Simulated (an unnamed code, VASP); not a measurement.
## Ca2TeS in VASP and in the unnamed code

Contents of POSCAR:

```
Ca2TeS
1.0
    2.0438932604      1.1800423240      7.0139167590
   -2.0438932604      1.1800423240      7.0139167590
    0.0000000000     -2.3600846481      7.0139167590
S Te Ca
1 1 2
Direct
    1.0000000000      0.0000000000      0.0000000000
    0.5000000000      0.5000000000      0.5000000000
    0.2585458717      0.2585458717      0.2585458717
    0.7414541283      0.7414541283      0.7414541283
```

File INCAR.step1:

```
SYSTEM = Ca2TeS
PREC     = Accurate       ! precision mode
ENCUT    = 520            ! plane-wave cutoff, eV
ISMEAR   = 0              ! smearing method
SIGMA    = 0.01           ! smearing width, eV
LREAL    = .False.        ! projectors in reciprocal space
LASPH    = .True.         ! aspherical terms in the spheres
NELM     = 100            ! most SCF steps
NBANDS   = 24             ! bands
GGA      = PE             ! functional
ALGO     = Normal         ! electronic algorithm
EDIFF    = 1E-4           ! SCF threshold, eV
LWAVE    = .True.         ! write WAVECAR
LCHARG   = .False.        ! write CHGCAR
```

The input INCAR.step2:

```
SYSTEM = Ca2TeS
PREC     = Accurate       ! precision mode
ENCUT    = 520            ! plane-wave cutoff, eV
EDIFF    = 1E-6           ! SCF threshold, eV
ISMEAR   = 0              ! smearing method
SIGMA    = 0.01           ! smearing width, eV
LREAL    = .False.        ! projectors in reciprocal space
LASPH    = .True.         ! aspherical terms in the spheres
NELM     = 100            ! most SCF steps
ALGO     = Normal         ! electronic algorithm
ISIF     = 2              ! what is computed and relaxed
LWAVE    = .False.        ! write WAVECAR
LCHARG   = .False.        ! write CHGCAR
METAGGA  = R2SCAN         ! meta-GGA
LMIXTAU  = .True.       
NBANDS   = 24             ! bands
ISTART   = 1
```

File KPOINTS:

```
Automatic mesh
0
Gamma
  8 8 8
  0 0 0
```

Input for the unnamed code:

```yaml
crystal:
  lattice:
    - [2.0438932604, 1.180042324, 7.013916759]
    - [-2.0438932604, 1.180042324, 7.013916759]
    - [0.0, -2.3600846481, 7.013916759]
  atoms:
    - { symbol: S, position: [1.0, 0.0, 0.0] }
    - { symbol: Te, position: [0.5, 0.5, 0.5] }
    - { symbol: Ca, position: [0.2585458717, 0.2585458717, 0.2585458717] }
    - { symbol: Ca, position: [0.7414541283, 0.7414541283, 0.7414541283] }
kpoints:
  mp_grid: { grid: [8, 8, 8] }
  band_path:
    path:
      - [0.0, 0.0, 0.0]
      - [0.5, 0.5, 0.5]
      - [0.8128703554, 0.1871296446, 0.5]
      - [0.5, -0.1871296446, 0.1871296446]
      - [0.5, 0.0, 0.0]
      - [0.3435648223, -0.3435648223, 0.0]
      - [0.6564351777, 0.0, 0.3435648223]
      - [0.5, 0.0, 0.5]
      - [0.0, 0.5, 0.5]
    npoints: 1
hamiltonian:
  xc: r2scan
scf:
  occupations: { method: fixed }
  n_extra_bands: 5
output:
  forces: true
  stress: true
  eigenvalues: true
```

Change from the starting cell: biaxial_xy strain -4.0%.

Alike in both runs: task single point; functional r2SCAN; k mesh 8 × 8 × 8; no spin polarisation.

|  | VASP | unnamed code |
| --- | --- | --- |
| version | VASP 6.6.1 | unnamed code |
| potentials or method | VASP PAW PBE potentials, release 64 (S, Te, Ca_sv) | plane waves, PAW |
| plane-wave cutoff (eV) | 520 | 500 |
| occupations | gaussian, width 0.01 eV | fixed |
| valence electrons in the cell | 32 | 42 |

|  | VASP | unnamed code | unnamed code less VASP |
| --- | --- | --- | --- |
| gap on the k mesh at the Fermi level (eV) | 1.32 | 1.32 | +0.008 |
| pressure (GPa) | 4.9 | 4.6 | -0.30 |
| traceless stress, the component that is largest in VASP (GPa) | -1.57 | -1.59 | -0.012 |

VASP's potentials were made for PBE, not for r2SCAN. VASP's potentials hold 32 valence electrons a cell and the unnamed code's 42, so a difference there can come from the potentials and not from the codes.

Spin-orbit coupling is off throughout.

Run times:

- unnamed code: 26 s of wall time on 4 threads (processor not recorded), started by `dft run input.yaml --threads 4 --pin off --max-ram 3686MiB --backend cpu --events-out ev --progress --plain --runs-dir out`.

Each time is that of a single run on a host shared with other jobs, which can slow it. A run may also have computed things that aren't shown. The unnamed code was a development build. These times show the scale of the cost.
